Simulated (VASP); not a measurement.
Input of a VASP 6.6.1 run:

File INCAR:

```
SYSTEM = Al2Pt
PREC = Accurate ; ENCUT = 520
EDIFF = 1E-7 ; ISMEAR = 0
SIGMA = 0.15 ; LREAL = .False.
LASPH = .True. ; NELM = 100
ALGO = Fast ; ISIF = 2
LWAVE = .False. ; LCHARG = .False.
GGA = PE ; NBANDS = 34
```

KPOINTS

```
regular mesh
0
Gamma
  13 13 5
  0 0 0
```

Contents of POSCAR:

```
Al2Pt
1.0
    2.9732041201     -2.9732041201      0.0000000000
    2.9732041201      0.0000000000     -2.9732041201
   10.4062144204      3.7165051502      3.7165051502
Al Pt
6 3
Direct
    0.2604041667      0.2604041667      0.5416833333
    0.8437375000     -0.1562625000      0.2083500000
   -0.3229291667     -0.3229291667      0.8750166667
    0.6354041667      0.6354041667      0.0416833333
    0.4687375000      0.4687375000      0.7083500000
    0.0520708333      0.0520708333      0.3750166667
   -0.7187625000     -0.7187625000      0.9583500000
   -0.1354291667     -0.1354291667      0.6250166667
    0.4479041667      0.4479041667      0.2916833333
```

Potentials or basis: VASP PAW PBE potentials, release 64 (Al, Pt).

Launch:

```bash
$ cat potpaw_PBE.64/Al/POTCAR potpaw_PBE.64/Pt/POTCAR > POTCAR
$ mpirun -np 1 vasp_std > vasp.out
```

Estimate the largest force.

14.942 eV/Å.

What does it give for the pressure?

9.2 GPa.

Forces in eV/Å, atoms in the order of the input:
```
Al   -0.080  -0.061  -0.061
Al    0.239  -0.047  -0.047
Al  -11.708  -5.873  -5.873
Al   11.361   6.862   6.862
Al    0.035  -0.017  -0.017
Al    0.146   0.093   0.093
Pt    0.040  -0.850  -0.850
Pt    0.164   0.216   0.216
Pt   -0.198  -0.323  -0.323
```

Caveat: the cell differs from its parent crystal (the part above a cut slid along it); the stress differs along the axes, from 6 to 16 GPa; forces of over 1 eV/Å act on the atoms, so gaps and moduli don't describe the material at rest.

Run time: the PBE single point behind this (9 atoms in its input) took 23 min on one MPI rank of Intel Xeon Platinum 8275CL (Skylake/Cascade Lake). The host was shared, so the time is rough.
